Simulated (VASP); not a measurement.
Input of a VASP 6.6.1 run:

File INCAR:

```
PREC = Accurate
ENCUT = 500
EDIFF = 1E-6
ISMEAR = 0
SIGMA = 0.05
LREAL = F
LASPH = T
NELM = 120
ALGO = Normal
ISIF = 2
LWAVE = F
LCHARG = F
GGA = PS
NBANDS = 16
GGA_COMPAT = F
```

KPOINTS

```
Automatic mesh
0
Gamma
  12 12 12
```

The input POSCAR:

```
AlRu
1.0
    2.9915987170      0.0000000000      0.0000000000
    0.0000000000      2.9915987170      0.0000000000
    0.0000000000      0.0000000000      2.9915987170
Al Ru
1 1
Direct
    0.0000000000      0.0000000000      0.0000000000
    0.5000000000      0.5000000000      0.5000000000
```

Potentials or basis: VASP PAW PBE potentials, release 64 (Al, Ru_pv).

The run is started by

```bash
$ cat potpaw_PBE.64/Al/POTCAR potpaw_PBE.64/Ru_pv/POTCAR > POTCAR
$ mpirun -np 1 vasp_std > vasp.out
```

Question: Predict the pressure.

Answer: -3.4 GPa.

Question: Estimate the band gap on the k mesh.

Answer: Zero (an odd number of electrons rules out a gap without spin polarisation).

Caveat: the cell stands under tension; the PAW data sets were made with another functional, which shifts forces and pressure a little.

Run time: the PBEsol single point behind this (2 atoms in its input) took 16 s on one MPI rank of Intel Xeon 8481C. The host was shared with other jobs, which can slow a run.
